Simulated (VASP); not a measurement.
**Al2RhC2: single point with revPBE**

Crystal: Al2RhC2.

```xyz
5
Lattice="3.3513 -0.0105 -0.0154 -1.6848 2.8667 -0.0503 -0.0265 -0.1153 5.7225" Properties=species:S:1:pos:R:3 pbc="T T T"
Al   -0.0210    1.9154    2.1217
Al    1.7082    0.8581    3.4863
C     0.0097    1.8292    4.1223
C     1.6649    0.9300    1.4819
Rh   -1.6756    2.7114    5.6667
```

```yaml
Program: VASP 6.6.1
Task: single point
Functional: revPBE
Potentials_or_basis: VASP PAW PBE potentials, release 64 (Al, C, Rh_pv)
Cutoff: 600 eV
k_mesh: 6 × 6 × 3, shifted
Occupations: methfessel-paxton, width 0.0587 eV
Spin: no spin polarisation
Dipole_correction: no
Further_INCAR_settings: ALGO = Normal; EDIFF = 1e-06; NBANDS = 22
```

```yaml
Pressure: 9.1 GPa
Largest_force: 5.147 eV/Å
Band_gap_on_the_k_mesh: zero (an odd number of electrons rules out a gap without spin polarisation)
```

Forces in eV/Å, atoms in the order of the input:
```
Al   0.421 -1.607 -4.851
Al  -0.520  1.414  4.922
C    0.196  0.114 -0.208
C   -0.085  0.048  0.102
Rh  -0.011  0.031  0.035
```

Stress tensor (GPa, compression positive):
```
 6.47  2.00 -1.18
 2.00 18.93  4.47
-1.18  4.47  1.89
```

Levels at points of the mesh, in eV from the Fermi level:
```tsv
k point	band 10	band 11	band 12	band 13	band 14	band 15	band 16	band 17	band 18	band 19
(0.08, 0.00, 0.00)	-2.30	-2.20	-1.92	-1.49	-1.17	-0.18	0.18	3.26	4.34	5.46
```

Wall time 91 s on 1 thread of Intel(R) Xeon(R) Processor (Emerald Rapids), with other jobs on the host, peak memory 0.24 GiB.

Caveat: the k points lie up to 0.37 Å⁻¹ apart, too coarse for converged energies and pressures of a metal; the PAW data sets were made with another functional, which shifts forces and pressure a little.
